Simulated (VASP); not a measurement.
Sr: single point with PBEsol

Crystal: Sr.

```
CELL_PARAMETERS angstrom
0.00000 2.94230 2.94230
2.94230 0.00000 2.94230
2.94230 2.94230 0.00000
ATOMIC_POSITIONS crystal
Sr 0.00000 0.00000 0.00000
```

| Quantity | Value |
| --- | --- |
| Program | VASP 6.6.1 |
| Task | single point |
| Functional | PBEsol |
| Potentials or basis | VASP PAW PBE potentials, release 64 (Sr_sv) |
| Cutoff | 500 eV |
| k mesh | 13 × 13 × 13 |
| Occupations | methfessel-paxton, width 0.05 eV |
| Spin | no spin polarisation |
| Dipole correction | no |
| Further INCAR settings | ALGO = Normal; EDIFF = 1e-06; NBANDS = 11 |

```yaml
Pressure: 0.2 GPa
```

Levels at points of the mesh, in eV from the Fermi level:
```tsv
k point	band 3	band 4	band 5	band 6	band 7	band 8
(0.00, 0.00, 0.00)	-18.30	-18.30	-3.81	2.38	2.38	2.38
```

It took 51 s on 1 thread of Intel(R) Xeon(R) Processor (Emerald Rapids) (shared host), peak memory 0.19 GiB.

Caveat: the PAW data sets were made with another functional, which shifts forces and pressure a little.
